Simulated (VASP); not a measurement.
Be, 2 atoms in the cell. It takes space group P6_3/mmc (No. 194, hexagonal). Conventional cell: a = 2.224 Å, b = 2.224 Å, c = 3.474 Å, α = 90.00°, β = 90.00°, γ = 120.00°. Within 2.9 Å of Be (site symmetry -6m2) lie 12 Be at 2.16 to 2.22 Å. 

```yaml
Program: VASP 6.6.1
Task: single point
Functional: PBE
Dispersion: D3(BJ)
Potentials_or_basis: VASP PAW PBE potentials, release 64 (Be)
Cutoff: 600 eV
k_mesh: 9 × 9 × 6
Occupations: gaussian, width 0.1 eV
Spin: no spin polarisation
Dipole_correction: no
Further_INCAR_settings: ALGO = Normal; EDIFF = 1e-06; NBANDS = 9
```

Potentials or basis: VASP PAW PBE potentials, release 64 (Be).

Command:

```sh
$ cat potpaw_PBE.64/Be/POTCAR > POTCAR
$ mpirun -np 1 vasp_std > vasp.out
```

Hardware: 1 thread of Intel(R) Xeon(R) Platinum 8375C CPU @ 2.90GHz (Ice Lake), with other jobs on the host.

Q: Estimate the wall time of this run.

A: Wall time 3.7 s on 1 thread of Intel(R) Xeon(R) Platinum 8375C CPU @ 2.90GHz (Ice Lake), with other jobs on the host, peak memory 0.13 GiB. Counts: scf iterations 10, k points 48.
